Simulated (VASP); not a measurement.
A run of VASP 6.6.1:

The input INCAR:

```
PREC = Accurate
ENCUT = 500
EDIFF = 1E-6
ISMEAR = 0
SIGMA = 0.15
LREAL = F
LASPH = T
NELM = 120
ALGO = Normal
ISIF = 2
LWAVE = F
LCHARG = F
GGA = PE
NBANDS = 39
GGA_COMPAT = F
```

Contents of KPOINTS:

```
regular mesh
0
Gamma
  3 3 2
```

The input POSCAR:

```
Sn3TeS2
1.0
    5.4933215115      0.0000000027      0.0000000000
   -2.7466607581      4.7573559787      0.0000000000
    0.0000000000      0.0000000000      5.7638399787
Sn Te S
3 1 2
Direct
    0.3333333333      0.6666666667      0.5000000000
    0.6666666667      0.3333333333      0.5000000000
    0.0000000000      0.0000000000      0.5000000000
    0.0000000000      0.0000000000      0.0000000000
    0.3333333333      0.6666666667      0.0000000000
    0.6666666667      0.3333333333      0.0000000000
```

Potentials or basis: VASP PAW PBE potentials, release 64 (Sn_d, Te, S).

The run is started by

```bash
$ cat potpaw_PBE.64/Sn_d/POTCAR potpaw_PBE.64/Te/POTCAR potpaw_PBE.64/S/POTCAR > POTCAR
$ mpirun -np 1 vasp_std > vasp.out
```

Hardware: 1 thread of Intel Xeon 8481C, on a shared host.

How long does it take, and how much memory?

Wall time 69 s on 1 thread of Intel Xeon 8481C, on a shared host, peak memory 0.25 GiB. Counts: scf iterations 14, k points 6.
